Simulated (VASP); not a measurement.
# MgO (P6_3/mmc) in VASP: further runs, part 2 of 2

VASP 6.6.1. Earlier steps stand in the parts before.

### 3 Single point, PBE

Contents of INCAR:

```
  PREC = Accurate
  ENCUT = 600
  EDIFF = 1E-6
  ISMEAR = 0
  SIGMA = 0.01
  LREAL = F
  LASPH = T
  NELM = 120
  ALGO = Normal
  ISIF = 2
  LWAVE = F
  LCHARG = F
  GGA = PE
  NBANDS = 16
  GGA_COMPAT = F
```

Contents of KPOINTS:

```
Automatic mesh
0
Gamma
  6 6 6
```

Contents of POSCAR:

```
MgO
1.0
    3.5207812466      0.0000000000      0.0000000000
   -1.7603906233      3.0490860007      0.0000000000
    0.0000000000      0.0000000000      4.2381809045
Mg O
2 2
Direct
    0.6666666667      0.3333333333      0.7500000000
    0.3333333333      0.6666666667      0.2500000000
    0.6666666667      0.3333333333      0.2500000000
    0.3333333333      0.6666666667      0.7500000000
```

Potentials or basis: VASP PAW PBE potentials, release 64 (Mg, O).

The run is started by

```console
$ cat potpaw_PBE.64/Mg/POTCAR potpaw_PBE.64/O/POTCAR > POTCAR
$ mpirun -np 1 vasp_std > vasp.out
```

OUTCAR:

```text
PREC = Accurate
   ENCUT = 600
   EDIFF = 1E-6
   ISMEAR = 0
   LREAL = F
   LASPH = T
   NELM = 120
   ISIF = 2
   GGA = PE

 ion  position               nearest neighbor table
   1  0.667  0.333  0.750-   4 2.03   4 2.03   4 2.03   3 2.12   3 2.12   2 2.94   2 2.94   2 2.94
                             2 2.94   2 2.94   2 2.94
   2  0.333  0.667  0.250-   3 2.03   3 2.03   3 2.03   4 2.12   4 2.12   1 2.94   1 2.94   1 2.94
                             1 2.94   1 2.94   1 2.94
   3  0.667  0.333  0.250-   2 2.03   2 2.03   2 2.03   1 2.12   1 2.12
   4  0.333  0.667  0.750-   1 2.03   1 2.03   1 2.03   2 2.12   2 2.12

  LATTYP: Found a hexagonal cell.
 ALAT       =     3.5207812466
 C/A-ratio  =     1.2037614971

  Lattice vectors:

 A1 = (   3.5207812466,   0.0000000000,   0.0000000000)
 A2 = (  -1.7603906233,   3.0490860007,   0.0000000000)
 A3 = (   0.0000000000,   0.0000000000,   4.2381809045)

Analysis of symmetry for initial positions (statically):
=====================================================================
 Subroutine PRICEL returns:
[... 180 lines left out ...]
 cond. band min:       5.0551273031   @ k =   0.0000   0.0000   0.0000
 fundamental gap:      3.2621418812
 Fermi energy:         1.9124145272

 k-point     1 :       0.0000    0.0000    0.0000
  band No.  band energies     occupation
      1     -15.0021      2.00000
      2     -13.6956      2.00000
      3      -1.7428      2.00000
      4       0.1216      2.00000
      5       0.1216      2.00000
      6       1.0200      2.00000
[... 433 lines left out ...]
      3      -1.6939      2.00000
      4      -1.6939      2.00000
      5       0.3656      2.00000
      6       0.3656      2.00000
[... 8 lines left out ...]
     15      16.3055      0.00000
     16      16.3055      0.00000

 [... further k-points ...]

------------------------ aborting loop because EDIFF is reached ----------------------------------------

  FORCE on cell =-STRESS in cart. coord.  units (eV):
  Direction    XX          YY          ZZ          XY          YZ          ZX
  --------------------------------------------------------------------------------------
  -------------------------------------------------------------------------------------
  Total       -0.1840845     -0.1840845     -0.2235227      0.0000000     -0.0000000      0.0000000
  in kB       -6.4824556     -6.4824556     -7.8712552      0.0000000     -0.0000000      0.0000000
  external PRESSURE =      -6.9453888 kB  Pullay stress =       0.0000000 kB

 VOLUME and BASIS-vectors are now :
 -----------------------------------------------------------------------------
  energy-cutoff  :      600.00
  volume of cell :       45.50
      direct lattice vectors                 reciprocal lattice vectors
     3.520781247  0.000000000  0.000000000     0.284027871  0.163983567  0.000000000
    -1.760390623  3.049086001  0.000000000     0.000000000  0.327967135  0.000000000
     0.000000000  0.000000000  4.238180905     0.000000000  0.000000000  0.235950287

 POSITION                                       TOTAL-FORCE (eV/Angst)
 -----------------------------------------------------------------------------------
      1.76039      1.01636      3.17864         0.000000     -0.000000      0.000000
     -0.00000      2.03272      1.05955         0.000000      0.000000      0.000000
      1.76039      1.01636      1.05955         0.000000      0.000000      0.000000
     -0.00000      2.03272      3.17864        -0.000000     -0.000000      0.000000
 -----------------------------------------------------------------------------------
    total drift:                               -0.000000      0.000000     -0.000000

  FREE ENERGIE OF THE ION-ELECTRON SYSTEM (eV)
  ---------------------------------------------------
  free  energy   TOTEN  =       -23.6813263964 eV

  energy  without entropy=      -23.6813263964  energy(sigma->0) =      -23.68132640
```

OSZICAR:

```text
N       E                     dE             d eps       ncg     rms          rms(c)
DAV:   1     0.649414700084E+02    0.64941E+02   -0.81074E+03   896   0.996E+02
DAV:   2    -0.236938949763E+02   -0.88635E+02   -0.80785E+02  1256   0.205E+02
DAV:   3    -0.276341660924E+02   -0.39403E+01   -0.39309E+01  1024   0.447E+01
DAV:   4    -0.276502571688E+02   -0.16091E-01   -0.16091E-01  1056   0.326E+00
DAV:   5    -0.276503416671E+02   -0.84498E-04   -0.84498E-04  1032   0.228E-01    0.112E+01
DAV:   6    -0.237521340552E+02    0.38982E+01   -0.10504E+01   944   0.250E+01    0.364E+00
DAV:   7    -0.236994130691E+02    0.52721E-01   -0.15527E-01   904   0.323E+00    0.214E+00
DAV:   8    -0.236832945125E+02    0.16119E-01   -0.10127E-01   944   0.340E+00    0.538E-01
DAV:   9    -0.236803714483E+02    0.29231E-02   -0.74084E-03  1096   0.776E-01    0.116E-01
DAV:  10    -0.236813058201E+02   -0.93437E-03   -0.89516E-04   912   0.213E-01    0.345E-02
DAV:  11    -0.236813277828E+02   -0.21963E-04   -0.28376E-05  1000   0.401E-02    0.221E-02
DAV:  12    -0.236813269028E+02    0.87996E-06   -0.10414E-05   920   0.256E-02    0.554E-03
DAV:  13    -0.236813263964E+02    0.50638E-06   -0.15620E-06   832   0.969E-03
   1 F= -.23681326E+02 E0= -.23681326E+02  d E =-.296618E-66
```

Run time: 36 s. Hardware: 1 thread of Intel Xeon Platinum 8259CL at 2.50GHz (Skylake/Cascade Lake), shared host; peak memory 0.18 GiB.

What came out:

```
Free energy            : -23.6813 eV
Pressure               : -0.7 GPa
Band gap on the k mesh : 3.26 eV
```

Levels at points of the mesh, in eV from the valence-band top:
| k point | band 5 | band 6 | band 7 | band 8 | band 9 | band 10 | band 11 | band 12 |
| --- | --- | --- | --- | --- | --- | --- | --- | --- |
| (0.00, 0.00, 0.00) | -1.67 | -0.77 | -0.77 | 0.00 | 3.26 | 9.19 | 11.94 | 12.34 |
| (0.50, 0.00, 0.00) | -2.26 | -1.93 | -1.25 | -0.52 | 6.90 | 8.74 | 9.73 | 11.72 |
| (0.00, 0.00, 0.50) | -1.24 | -1.24 | -1.24 | -1.24 | 6.28 | 6.28 | 12.70 | 12.70 |
| (0.50, 0.00, 0.50) | -1.49 | -1.49 | -0.78 | -0.78 | 7.20 | 7.20 | 11.59 | 11.59 |

### 4 Single point, LDA

Contents of INCAR:

```
PREC = Accurate ; ENCUT = 600
EDIFF = 1E-6 ; ISMEAR = 0
SIGMA = 0.02 ; LREAL = F
LASPH = T ; NELM = 120
ALGO = Normal ; ISIF = 2
LWAVE = F ; LCHARG = F
NBANDS = 16 ; GGA_COMPAT = F
```

KPOINTS is that of step 3.

Contents of POSCAR:

```
MgO
1.0
    3.5207161421      0.0000000000      0.0000000000
   -1.7603580710      3.0490296186      0.0000000000
    0.0000000000      0.0000000000      4.2374418908
Mg O
2 2
Direct
    0.6666666667      0.3333333333      0.7500000000
    0.3333333333      0.6666666667      0.2500000000
    0.6666666667      0.3333333333      0.2500000000
    0.3333333333      0.6666666667      0.7500000000
```

Potentials or basis: VASP PAW LDA potentials, release 64 (Mg, O).

The run is started by

```console
$ cat potpaw_LDA.64/Mg/POTCAR potpaw_LDA.64/O/POTCAR > POTCAR
$ mpirun -np 1 vasp_std > vasp.out
```

Run time: 25 s. Hardware: 1 thread of Intel Xeon Platinum 8259CL at 2.50GHz (Skylake/Cascade Lake), shared host; peak memory 0.16 GiB.

Results (log left out):

```yaml
Free_energy: -26.4308 eV
Pressure: -9.9 GPa
Band_gap_on_the_k_mesh: 3.16 eV
```

Stress tensor (GPa, compression positive):
```
 -9.56   0.00   0.00
  0.00  -9.56   0.00
  0.00   0.00 -10.47
```

Levels at points of the mesh, in eV from the valence-band top:
| k point | band 5 | band 6 | band 7 | band 8 | band 9 | band 10 | band 11 | band 12 |
| --- | --- | --- | --- | --- | --- | --- | --- | --- |
| (0.00, 0.00, 0.00) | -1.69 | -0.78 | -0.78 | 0.00 | 3.16 | 8.95 | 11.76 | 12.06 |
| (0.50, 0.00, 0.00) | -2.30 | -1.96 | -1.28 | -0.52 | 6.73 | 8.57 | 9.54 | 11.45 |
| (0.00, 0.00, 0.50) | -1.25 | -1.25 | -1.25 | -1.25 | 6.15 | 6.15 | 12.42 | 12.42 |
| (0.50, 0.00, 0.50) | -1.51 | -1.51 | -0.80 | -0.80 | 7.02 | 7.02 | 11.39 | 11.39 |

Caveat: the cell stands under tension.

### 5 Relaxation of cell and atoms, PBE

Contents of INCAR:

```
SYSTEM = MgO
PREC = Accurate
ENCUT = 600
EDIFF = 1E-7
ISMEAR = 0
SIGMA = 0.01
LREAL = .FALSE.
LASPH = .TRUE.
NELM = 120
ALGO = Normal
ISIF = 3
LWAVE = .FALSE.
LCHARG = .FALSE.
GGA = PE
IBRION = 2
NSW = 80
EDIFFG = -0.001
GGA_COMPAT = .FALSE.
NELMIN = 4
```

Contents of KPOINTS:

```
regular mesh
0
G
  6 6 6
  0 0 0
```

POSCAR is that of step 4.

Potentials or basis: VASP PAW PBE potentials, release 64 (Mg, O).

The run is started by

```console
$ cat potpaw_PBE.64/Mg/POTCAR potpaw_PBE.64/O/POTCAR > POTCAR
$ mpirun -np 1 vasp_std > vasp.out
```

It took 93 s on 1 thread of Intel Xeon Platinum 8259CL at 2.50GHz (Skylake/Cascade Lake), shared host; peak memory 0.18 GiB.

Results (log left out):

```
Free energy                           : -23.6819 eV
Relaxed volume                        : 11.31 Å³/atom
Relaxed cell                          : a = 3.515 Å, b = 3.515 Å, c = 4.229 Å, α = 90.00°, β = 90.00°, γ = 120.00°
Space group after relaxing (to 0.1 Å) : P6_3/mmc (No. 194)
Energy gained by relaxing             : 0.1 meV/atom
Ionic steps                           : 6
Pressure after relaxing               : 0.0 GPa
Band gap on the k mesh                : 3.29 eV
```

Step by step:
```tsv
step	energy change (eV)	largest force (eV/Å)	pressure (GPa)	volume (Å³)
1	0.0000	0.0000	-0.67	45.49
2	-0.0005	0.0000	0.19	45.18
3	-0.0005	0.0000	0.00	45.24
4	-0.0005	0.0000	-0.01	45.25
5	-0.0005	0.0000	-0.01	45.25
6	-0.0005	0.0000	-0.01	45.25
```

Final structure:
```
CELL_PARAMETERS angstrom
3.51514 0.00000 0.00000
-1.75757 3.04420 0.00000
0.00000 0.00000 4.22859
ATOMIC_POSITIONS crystal
Mg 0.66667 0.33333 0.75000
Mg 0.33333 0.66667 0.25000
O 0.66667 0.33333 0.25000
O 0.33333 0.66667 0.75000
```

Levels at points of the mesh, in eV from the valence-band top:
```csv
k point,band 4,band 5,band 6,band 7,band 8,band 9,band 10,band 11,band 12
"(0.00, 0.00, 0.00)",-1.68,-1.68,-0.78,-0.78,0.00,3.29,9.24,12.00,12.37
"(0.50, 0.00, 0.00)",-2.31,-2.28,-1.94,-1.26,-0.52,6.92,8.79,9.76,11.78
"(0.00, 0.00, 0.50)",-2.38,-1.25,-1.25,-1.25,-1.25,6.31,6.31,12.73,12.73
"(0.50, 0.00, 0.50)",-3.78,-1.50,-1.50,-0.79,-0.79,7.22,7.22,11.65,11.65
```

### 6 Summary

| task | level | potentials or basis | cell | smearing | gap on the mesh (eV) | pressure (GPa) |
| --- | --- | --- | --- | --- | --- | --- |
| single point | revPBE | VASP PAW PBE potentials, release 64 (Mg, O) | a = 3.521, b = 3.521, c = 4.237 Å, angles 90.0, 90.0, 120.0°, 4 atoms | gaussian 0.02 eV | 3.37 | 2.2 |
| single point | PBE | VASP PAW PBE potentials, release 64 (Mg, O) | a = 3.521, b = 3.521, c = 4.238 Å, angles 90.0, 90.0, 120.0°, 4 atoms | gaussian 0.01 eV | 3.26 | -0.7 |
| single point | LDA | VASP PAW LDA potentials, release 64 (Mg, O) | a = 3.521, b = 3.521, c = 4.237 Å, angles 90.0, 90.0, 120.0°, 4 atoms | gaussian 0.02 eV | 3.16 | -9.9 |
| relaxation of cell and atoms | PBE | VASP PAW PBE potentials, release 64 (Mg, O) | relaxed from a = 3.521, b = 3.521, c = 4.237 Å, angles 90.0, 90.0, 120.0°, 4 atoms | gaussian 0.01 eV | 3.29 | 0.0 |

Alike in all rows: no spin polarisation; k mesh 6 × 6 × 6; cutoff (eV) 600.

Caveats: the PAW data sets were made with another functional, which shifts forces and pressure a little (at least some runs); the cell stands under tension (at least some runs).

Absolute energies hang on the potentials; compare differences alone.
